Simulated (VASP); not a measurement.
# MgSi3N2 (Fmmm) in VASP: notebook, part 2 of 2

VASP 6.6.1. The steps go on from the part before.

## (3) Single point, PBE

This run uses another cell than the first one, of 17.99 Å³/atom.

File INCAR:

```
SYSTEM = MgSi3N2
ALGO = Normal ; EDIFF = 1E-6
ENCUT = 520 ; GGA = PE
ISIF = 2 ; ISMEAR = 0
LASPH = .True. ; LCHARG = .False.
LREAL = .False. ; LWAVE = .False.
NBANDS = 21 ; NELM = 60
PREC = Accurate ; SIGMA = 0.1
```

File KPOINTS:

```
k-points
0
Gamma
  6 6 6
  0 0 0
```

File POSCAR:

```
MgSi3N2
1.0
    0.0000000000      2.8475490397      6.0574097182
    3.1289019200      0.0000000000      6.0574097182
    3.1289019200      2.8475490397      0.0000000000
Mg Si N
1 3 2
Direct
    0.0000000000      0.0000000000      0.0000000000
    0.3145902795      0.3145902795      0.6854097205
    0.6854097205      0.6854097205      0.3145902795
    0.5000000000      0.5000000000      0.5000000000
    0.0000000000      0.5000000000      0.5000000000
    0.5000000000      0.0000000000      0.0000000000
```

Potentials or basis: VASP PAW PBE potentials, release 64 (Mg, Si, N).

Started as:

```console
> cat potpaw_PBE.64/Mg/POTCAR potpaw_PBE.64/Si/POTCAR potpaw_PBE.64/N/POTCAR > POTCAR
> mpirun -np 1 vasp_std > vasp.out
```

OUTCAR:

```text
SYSTEM = MgSi3N2
   EDIFF = 1E-6
   ENCUT = 520
   GGA = PE
   ISIF = 2
   ISMEAR = 0
   LASPH = .True.
   LREAL = .False.
   NELM = 60
   PREC = Accurate

 ion  position               nearest neighbor table
   1  0.000  0.000  0.000-   4 2.85   4 2.85   4 3.13   4 3.13
   2  0.315  0.315  0.685-   5 1.62   6 1.62   4 2.25
   3  0.685  0.685  0.315-   5 1.62   6 1.62   4 2.25
   4  0.500  0.500  0.500-   2 2.25   3 2.25   1 2.85   1 2.85   1 3.13   1 3.13
   5  0.000  0.500  0.500-   2 1.62   3 1.62
   6  0.500  0.000  0.000-   2 1.62   3 1.62
[... 785 lines left out ...]
  -------------------------------------------------------------------------------------
  Total       -0.0589508      0.1895525      0.0414963      0.0000000      0.0000000      0.0000000
  in kB       -0.8750249      2.8135848      0.6159421      0.0000000      0.0000000      0.0000000
  external PRESSURE =       0.8515007 kB  Pullay stress =       0.0000000 kB

 VOLUME and BASIS-vectors are now :
 -----------------------------------------------------------------------------
  energy-cutoff  :      520.00
  volume of cell :      107.94
      direct lattice vectors                 reciprocal lattice vectors
     0.000000000  2.847549040  6.057409718    -0.159800471  0.175589601  0.082543533
     3.128901920  0.000000000  6.057409718     0.159800471 -0.175589601  0.082543533
     3.128901920  2.847549040  0.000000000     0.159800471  0.175589601 -0.082543533

 POSITION                                       TOTAL-FORCE (eV/Angst)
 -----------------------------------------------------------------------------------
      0.00000      0.00000      0.00000         0.000000      0.000000      0.000000
      3.12890      2.84755      3.81120         0.000000      0.000000      0.001436
      3.12890      2.84755      8.30362         0.000000      0.000000     -0.001436
      3.12890      2.84755      6.05741        -0.000000      0.000000      0.000000
      3.12890      1.42377      3.02870         0.000000     -0.000000      0.000000
      0.00000      1.42377      3.02870         0.000000     -0.000000      0.000000
 -----------------------------------------------------------------------------------
    total drift:                               -0.000000     -0.000000      0.000000

  FREE ENERGIE OF THE ION-ELECTRON SYSTEM (eV)
  ---------------------------------------------------
  free  energy   TOTEN  =       -33.4552290081 eV

  energy  without entropy=      -33.4470150670  energy(sigma->0) =      -33.45112204
```

stdout:

```text
POSCAR found type information on POSCAR MgSiN
 POSCAR found :  3 types and       6 ions
 scaLAPACK will be used
 LDA part: xc-table for (Slater+PW92), standard interpolation
 POSCAR, INCAR and KPOINTS ok, starting setup
 FFT: planning ... GRIDC
 FFT: planning ... GRID_SOFT
 FFT: planning ... GRID
 WAVECAR not read
 entering main loop
```

Wall time 83 s (1 thread of Intel Xeon 6975P-C (Granite Rapids), shared host); peak memory 0.32 GiB.

Results:

```yaml
Free_energy: -33.4552 eV
Pressure: 0.1 GPa
Band_gap_on_the_k_mesh: zero (bands 12 and 13 overlap by 0.65 eV)
```

Stress tensor (GPa, compression positive):
```
-0.09  0.00  0.00
 0.00  0.28  0.00
 0.00  0.00  0.06
```

Levels at points of the mesh, in eV from the Fermi level:
```tsv
k point	band 8	band 9	band 10	band 11	band 12	band 13	band 14	band 15	band 16	band 17
(0.00, 0.00, 0.00)	-2.69	-2.07	-1.82	-0.82	-0.43	-0.27	0.31	1.02	3.43	4.41
(0.50, 0.00, 0.00)	-3.86	-3.19	-3.00	-1.87	0.03	1.06	1.73	3.11	3.92	3.96
(0.50, 0.50, 0.00)	-3.26	-2.60	-1.70	-1.44	-0.74	0.06	1.87	2.37	3.26	3.81
(0.50, 0.00, 0.50)	-3.61	-3.10	-2.49	-1.98	-1.20	0.10	2.68	3.10	3.21	3.42
(0.00, 0.50, 0.50)	-2.90	-2.22	-2.13	-1.19	-0.69	-0.62	0.13	1.38	2.81	4.66
```

## (4) Single point, PBE, collinear spin, ferromagnetic start

This run uses another cell than the first one, of 17.99 Å³/atom.

File INCAR:

```
SYSTEM = MgSi3N2
PREC = Accurate
ENCUT = 520
EDIFF = 1E-6
ISMEAR = 0
SIGMA = 0.1
LREAL = .False.
LASPH = .True.
NELM = 150
ALGO = Normal
ISIF = 2
LWAVE = .False.
LCHARG = .False.
ISPIN = 2
MAGMOM = 0 0 0 0 1 1
LORBIT = 11
GGA = PE
NBANDS = 25
```

File KPOINTS:

```
regular mesh
0
Gamma
  4 4 4
  0 0 0
```

File POSCAR:

```
MgSi3N2
1.0
    0.0000000000      3.1289019200      6.0574097182
    2.8475490397      0.0000000000      6.0574097182
    2.8475490397      3.1289019200      0.0000000000
Mg Si N
1 3 2
Direct
    0.0000000000      0.0000000000      0.0000000000
    0.3145902795      0.3145902795      0.6854097205
    0.6854097205      0.6854097205      0.3145902795
    0.5000000000      0.5000000000      0.5000000000
    0.5000000000      0.0000000000      0.5000000000
    0.0000000000      0.5000000000      0.0000000000
```

Started as:

```console
> cat potpaw_PBE.64/Mg/POTCAR potpaw_PBE.64/Si/POTCAR potpaw_PBE.64/N/POTCAR > POTCAR
> mpirun -np 1 vasp_std > vasp.out
```

It took 77 s on 1 thread of Intel Xeon 6975P-C (Granite Rapids), shared host; peak memory 0.38 GiB.

Results (log left out):

- Free energy: -33.4286 eV
- Pressure: 0.2 GPa
- Largest force: 0.068 eV/Å
- Band gap on the k mesh: zero (filled and empty bands overlap)
- Net moment: 0.00 μB per cell
- Valence electrons inside the program's atomic spheres: Mg 0.28; Si 1.68, 1.71 (each value once); N 3.88

Forces on the atoms (eV/Å):
```
Mg   0.000  0.000  0.000
Si   0.000  0.000 -0.068
Si   0.000  0.000  0.068
Si   0.000  0.000  0.000
N    0.000  0.000  0.000
N    0.000  0.000  0.000
```

Stress tensor (GPa, compression positive):
```
0.61 0.00 0.00
0.00 0.03 0.00
0.00 0.00 0.04
```

Levels at points of the mesh, in eV from the Fermi level:
Spin up:
```csv
k point,band 10,band 11,band 12,band 13,band 14,band 15
"(0.00, 0.00, 0.00)",-1.79,-0.78,-0.38,-0.25,0.33,1.06
"(0.50, 0.00, 0.00)",-2.96,-1.83,0.05,1.09,1.76,3.14
"(0.50, 0.50, 0.00)",-1.66,-1.41,-0.71,0.09,1.90,2.41
"(0.50, 0.00, 0.50)",-2.10,-1.15,-0.66,-0.58,0.17,1.41
"(0.00, 0.50, 0.50)",-2.46,-1.94,-1.15,0.15,2.71,3.13
```
Spin down:
```tsv
k point	band 8	band 9	band 10	band 11	band 12	band 13	band 14	band 15	band 16	band 17
(0.00, 0.00, 0.00)	-2.65	-2.04	-1.79	-0.78	-0.38	-0.26	0.33	1.05	3.46	4.44
(0.50, 0.00, 0.00)	-3.81	-3.15	-2.96	-1.83	0.05	1.09	1.76	3.14	3.96	4.00
(0.50, 0.50, 0.00)	-3.22	-2.56	-1.66	-1.41	-0.72	0.09	1.90	2.41	3.29	3.84
(0.50, 0.00, 0.50)	-2.87	-2.20	-2.10	-1.15	-0.66	-0.58	0.17	1.41	2.84	4.70
(0.00, 0.50, 0.50)	-3.57	-3.07	-2.46	-1.94	-1.15	0.14	2.71	3.13	3.25	3.47
```

Caveat: the k points lie up to 0.39 Å⁻¹ apart, too coarse for converged energies and pressures of a metal.

## (5) Relaxation of cell and atoms, PBE

File INCAR:

```
SYSTEM = MgSi3N2
PREC = Accurate ; ENCUT = 600
EDIFF = 1E-7 ; ISMEAR = 0
SIGMA = 0.1 ; LREAL = .FALSE.
LASPH = .TRUE. ; NELM = 100
ALGO = Normal ; ISIF = 3
LWAVE = .FALSE. ; LCHARG = .FALSE.
GGA = PE ; IBRION = 2
NSW = 90 ; EDIFFG = -0.04
```

File KPOINTS:

```
regular mesh
0
G
  6 6 6
  0 0 0
```

File POSCAR:

```
MgSi3N2
1.0
    0.0000000000      3.3509905500      4.8346786500
    2.5350114900      0.0000000000      4.8346786500
    2.5350114900      3.3509905500      0.0000000000
Mg Si N
1 3 2
Direct
    0.0000000000      0.0000000000      0.0000000000
    0.2940864000      0.2940864000      0.7059136000
    0.7059136000      0.7059136000      0.2940864000
    0.5000000000      0.5000000000      0.5000000000
    0.0000000000      0.5000000000      0.5000000000
    0.5000000000      0.0000000000      0.0000000000
```

Started as:

```console
> cat potpaw_PBE.64/Mg/POTCAR potpaw_PBE.64/Si/POTCAR potpaw_PBE.64/N/POTCAR > POTCAR
> mpirun -np 1 vasp_std > vasp.out
```

Wall time 11 min (1 thread of Intel Xeon 6975P-C (Granite Rapids), shared host); peak memory 0.34 GiB.

It converged, with:

| Property | Result |
| --- | --- |
| Free energy | -33.3995 eV |
| Relaxed volume | 17.66 Å³/atom |
| Relaxed cell | a = 6.676 Å, b = 6.774 Å, c = 4.197 Å, α = 70.55°, β = 73.09°, γ = 36.36° |
| Space group after relaxing (to 0.1 Å) | Fmmm (No. 69) |
| Energy gained by relaxing | 732.6 meV/atom |
| Ionic steps | 20 |
| Pressure after relaxing | 0.0 GPa |
| Band gap on the k mesh | zero (bands 12 and 13 overlap by 0.67 eV) |

Stress tensor (GPa, compression positive):
```
-0.05  0.00  0.00
 0.00  0.15  0.00
 0.00  0.00 -0.14
```

The path:
```
step  energy change (eV)  largest force (eV/Å)  pressure (GPa)  volume (Å³)
   1              0.0000                4.1984           18.48        82.14
   2             -1.9158                2.8327            2.81       100.82
   3             -2.1193                2.1378            2.97        94.04
   4             -2.1243                2.3461            2.65        95.36
   5             -2.9464                3.0149            1.67       101.52
   6             -3.4755                3.7828            2.43       109.27
   7             -3.9840                1.7511           -4.43       114.07
   8             -4.0355                0.8837           -6.63       115.95
   9             -4.2698                0.2285           -4.96       113.23
  10             -4.3422                0.6522           -3.00       110.93
  11             -4.3714                0.3796            0.22       108.70
  12             -4.3741                0.1444           -0.53       109.19
  13             -4.3802                0.1029           -0.39       108.62
  14             -4.3920                0.0216            0.06       106.90
  15             -4.3836                0.2727            1.09       103.47
  16             -4.3942                0.0970            0.35       105.86
  17             -4.3954                0.0711           -0.24       106.11
  18             -4.3955                0.0748           -0.15       106.08
  19             -4.3956                0.0557            0.10       105.92
  20             -4.3957                0.0012           -0.01       105.99
```

Final structure:
```
CELL_PARAMETERS angstrom
0.00000 2.85433 6.03471
3.07662 0.00000 6.03471
3.07662 2.85433 0.00000
ATOMIC_POSITIONS crystal
Mg 0.00000 0.00000 0.00000
Si 0.31435 0.31435 0.68565
Si 0.68565 0.68565 0.31435
Si 0.50000 0.50000 0.50000
N 0.00000 0.50000 0.50000
N 0.50000 0.00000 0.00000
```

Levels at points of the mesh, in eV from the Fermi level:
| k point | band 8 | band 9 | band 10 | band 11 | band 12 | band 13 | band 14 | band 15 | band 16 |
| --- | --- | --- | --- | --- | --- | --- | --- | --- | --- |
| (0.00, 0.00, 0.00) | -2.60 | -2.12 | -1.83 | -0.82 | -0.54 | -0.35 | 0.34 | 1.01 | 3.37 |
| (0.50, 0.00, 0.00) | -3.91 | -3.21 | -3.04 | -1.91 | 0.04 | 1.05 | 1.69 | 3.19 | 3.93 |
| (0.50, 0.50, 0.00) | -3.38 | -2.50 | -1.76 | -1.55 | -0.70 | 0.07 | 1.76 | 2.31 | 3.20 |
| (0.50, 0.00, 0.50) | -3.64 | -3.17 | -2.57 | -2.06 | -1.13 | 0.11 | 2.66 | 3.09 | 3.25 |
| (0.00, 0.50, 0.50) | -2.99 | -2.30 | -2.16 | -1.13 | -0.75 | -0.64 | 0.11 | 1.37 | 2.76 |

Caveat: the volume moved by over 15 % at a fixed basis, so the end points are rough.

## (6) Single point, PBE

This run uses another cell than the first one, of 17.97 Å³/atom.

File INCAR:

```
SYSTEM = MgSi3N2
PREC = Accurate
ENCUT = 520
EDIFF = 1E-6
ISMEAR = 0
SIGMA = 0.1
LREAL = .FALSE.
LASPH = .TRUE.
NELM = 80
ALGO = Normal
ISIF = 2
LWAVE = .FALSE.
LCHARG = .FALSE.
GGA = PE
NBANDS = 21
```

File KPOINTS:

```
Automatic mesh
0
G
  10 10 10
  0 0 0
```

File POSCAR:

```
MgSi3N2
1.0
    0.0000000000      3.1189296153      6.0645415946
    2.8503166248      0.0000000000      6.0645415946
    2.8503166248      3.1189296153      0.0000000000
Mg Si N
1 3 2
Direct
    0.0000000000      0.0000000000      0.0000000000
    0.3144527958      0.3144527958      0.6855472042
    0.6855472042      0.6855472042      0.3144527958
    0.5000000000      0.5000000000      0.5000000000
    0.5000000000      0.0000000000      0.5000000000
    0.0000000000      0.5000000000      0.0000000000
```

Potentials or basis: VASP PAW PBE potentials, release 64 (Mg, Si, N).

Started as:

```console
> cat potpaw_PBE.64/Mg/POTCAR potpaw_PBE.64/Si/POTCAR potpaw_PBE.64/N/POTCAR > POTCAR
> mpirun -np 1 vasp_std > vasp.out
```

Run time: 4.2 min. Hardware: 1 thread of Intel Xeon 6975P-C (Granite Rapids), shared host; peak memory 0.54 GiB.

The run converged. Its results:

```
Free energy            : -33.4645 eV
Pressure               : -0.1 GPa
Band gap on the k mesh : zero (bands 12 and 13 overlap by 0.68 eV)
```

Forces on the atoms (eV/Å):
```
Mg   0.000  0.000  0.000
Si   0.000  0.000 -0.002
Si   0.000  0.000  0.002
Si   0.000  0.000  0.000
N    0.000  0.000  0.000
N    0.000  0.000  0.000
```

Stress tensor (GPa, compression positive):
```
-0.09  0.00  0.00
 0.00 -0.08  0.00
 0.00  0.00 -0.21
```

Levels at points of the mesh, in eV from the Fermi level:
| k point | band 10 | band 11 | band 12 | band 13 | band 14 | band 15 |
| --- | --- | --- | --- | --- | --- | --- |
| (0.00, 0.00, 0.00) | -1.78 | -0.78 | -0.40 | -0.24 | 0.35 | 1.05 |
| (0.50, 0.00, 0.00) | -2.96 | -1.84 | 0.08 | 1.09 | 1.76 | 3.17 |
| (0.50, 0.50, 0.00) | -1.67 | -1.41 | -0.68 | 0.11 | 1.88 | 2.40 |
| (0.50, 0.00, 0.50) | -2.09 | -1.14 | -0.67 | -0.58 | 0.18 | 1.38 |
| (0.00, 0.50, 0.50) | -2.45 | -1.95 | -1.14 | 0.14 | 2.72 | 3.11 |

## (7) Single point, PBE, collinear spin, ferromagnetic start

File INCAR:

```
ALGO = Normal
EDIFF = 1E-7
ENCUT = 520
GGA = PE
ISIF = 2
ISMEAR = 0
ISPIN = 2
LASPH = T
LCHARG = F
LORBIT = 11
LREAL = F
LWAVE = F
MAGMOM = 0 0 0 0 1 1
NBANDS = 25
NELM = 150
PREC = Accurate
SIGMA = 0.1
```

File KPOINTS:

```
k-points
0
Gamma
  6 6 6
```

File POSCAR:

```
MgSi3N2
1.0
    0.0000000000      3.3509905500      4.8346786500
    2.5350114900      0.0000000000      4.8346786500
    2.5350114900      3.3509905500      0.0000000000
Mg Si N
1 3 2
Direct
    0.0000000000      0.0000000000      0.0000000000
    0.2940864000      0.2940864000      0.7059136000
    0.7059136000      0.7059136000      0.2940864000
    0.5000000000      0.5000000000      0.5000000000
    0.0000000000      0.5000000000      0.5000000000
    0.5000000000      0.0000000000      0.0000000000
```

Started as:

```console
> cat potpaw_PBE.64/Mg/POTCAR potpaw_PBE.64/Si/POTCAR potpaw_PBE.64/N/POTCAR > POTCAR
> mpirun -np 1 vasp_std > vasp.out
```

Wall time 1.8 min (1 thread of Intel Xeon 6975P-C (Granite Rapids), shared host); peak memory 0.37 GiB.

It converged, with:

```yaml
Free_energy: -29.0112 eV
Pressure: 18.6 GPa
Largest_force: 4.214 eV/Å
Net_moment: 0.48 μB per cell
Site_moments: Mg +0.00; Si +0.01, +0.02 (each value once); N +0.15 μB
Valence_electrons_inside_the_program's_atomic_spheres: Mg 0.33; Si 1.71, 1.95 (each value once); N 3.73
```

Forces on the atoms (eV/Å):
```
Mg   0.000  0.000  0.000
Si   0.000  0.000 -4.214
Si   0.000  0.000  4.214
Si   0.000  0.000  0.000
N    0.000  0.000  0.000
N    0.000  0.000  0.000
```

Stress tensor (GPa, compression positive):
```
 15.04   0.00   0.00
  0.00 -11.87   0.00
  0.00   0.00  52.54
```

Levels at points of the mesh, in eV from the Fermi level:
Spin up:
```tsv
k point	band 9	band 10	band 11	band 12	band 13	band 14	band 15	band 16
(0.00, 0.00, 0.00)	-2.92	-2.56	-2.23	-0.93	-0.45	-0.03	1.94	3.53
(0.50, 0.00, 0.00)	-3.00	-2.84	-1.88	0.02	0.41	1.64	2.04	4.09
(0.50, 0.50, 0.00)	-2.94	-2.38	-1.17	-0.23	0.21	0.89	1.18	2.69
(0.50, 0.00, 0.50)	-3.41	-3.31	-2.49	0.17	1.08	1.58	2.23	2.94
(0.00, 0.50, 0.50)	-1.92	-1.53	-0.63	0.18	0.38	1.36	3.01	3.03
```
Spin down:
```csv
k point,band 8,band 9,band 10,band 11,band 12,band 13,band 14,band 15,band 16,band 17
"(0.00, 0.00, 0.00)",-3.23,-2.80,-2.45,-2.22,-0.83,-0.43,0.51,2.08,3.60,5.21
"(0.50, 0.00, 0.00)",-3.81,-2.75,-2.58,-1.76,0.16,0.62,1.70,2.18,4.14,4.36
"(0.50, 0.50, 0.00)",-4.18,-2.82,-2.25,-1.10,0.27,0.33,0.91,1.23,2.75,4.32
"(0.50, 0.00, 0.50)",-3.49,-3.32,-3.29,-2.38,0.75,1.20,1.87,2.34,3.00,6.63
"(0.00, 0.50, 0.50)",-4.46,-1.78,-1.43,-0.55,0.53,0.76,1.37,3.11,3.23,3.55
```

Caveat: the stress differs along the axes, from -12 to 53 GPa; a moment this small can come from the mesh or the smearing; forces of over 1 eV/Å act on the atoms, so gaps and moduli don't describe the material at rest.

## (8) The runs side by side

| task | spin | cell | k mesh | cutoff (eV) | gap on the mesh (eV) | pressure (GPa) | moment (μB) | largest force (eV/Å) |
| --- | --- | --- | --- | --- | --- | --- | --- | --- |
| single point | off | a = 5.882, b = 5.459, c = 4.202 Å, angles 73.7, 63.0, 43.3°, 6 atoms, atomic positions A | 6 × 6 × 6 | 520 | none | 18.5 | - | 4.20 |
| single point | off | a = 6.693, b = 6.818, c = 4.231 Å, angles 70.2, 73.4, 36.5°, 6 atoms, atomic positions B | 6 × 6 × 6 | 520 | none | 0.1 | - | - |
| single point | collinear, ferromagnetic start | a = 6.818, b = 6.693, c = 4.231 Å, angles 73.4, 70.2, 36.5°, 6 atoms, atomic positions C | 4 × 4 × 4 | 520 | none | 0.2 | 0.00 | 0.07 |
| relaxation of cell and atoms | off | relaxed from a = 5.882, b = 5.459, c = 4.202 Å, angles 73.7, 63.0, 43.3°, 6 atoms, atomic positions A | 6 × 6 × 6 | 600 | none | 0.0 | - | - |
| single point | off | a = 6.820, b = 6.701, c = 4.225 Å, angles 73.3, 70.3, 36.4°, 6 atoms, atomic positions D | 10 × 10 × 10 | 520 | none | -0.1 | - | - |
| single point | collinear, ferromagnetic start | a = 5.882, b = 5.459, c = 4.202 Å, angles 73.7, 63.0, 43.3°, 6 atoms, atomic positions A | 6 × 6 × 6 | 520 | none | 18.6 | 0.48 | 4.21 |

Alike in all rows: level PBE; potentials or basis VASP PAW PBE potentials, release 64 (Mg, Si, N); smearing gaussian 0.1 eV.

Caveats: some runs use coarse meshes; the stress differs along the axes, from -12 to 53 GPa (at least some runs); forces of over 1 eV/Å act on the atoms, so gaps and moduli don't describe the material at rest (at least some runs); the volume moved by over 15 % at a fixed basis, so the end points are rough (at least some runs); a moment this small can come from the mesh or the smearing (at least some runs).

Total energies depend on the potentials used, so only differences within one code and one set of settings carry meaning.
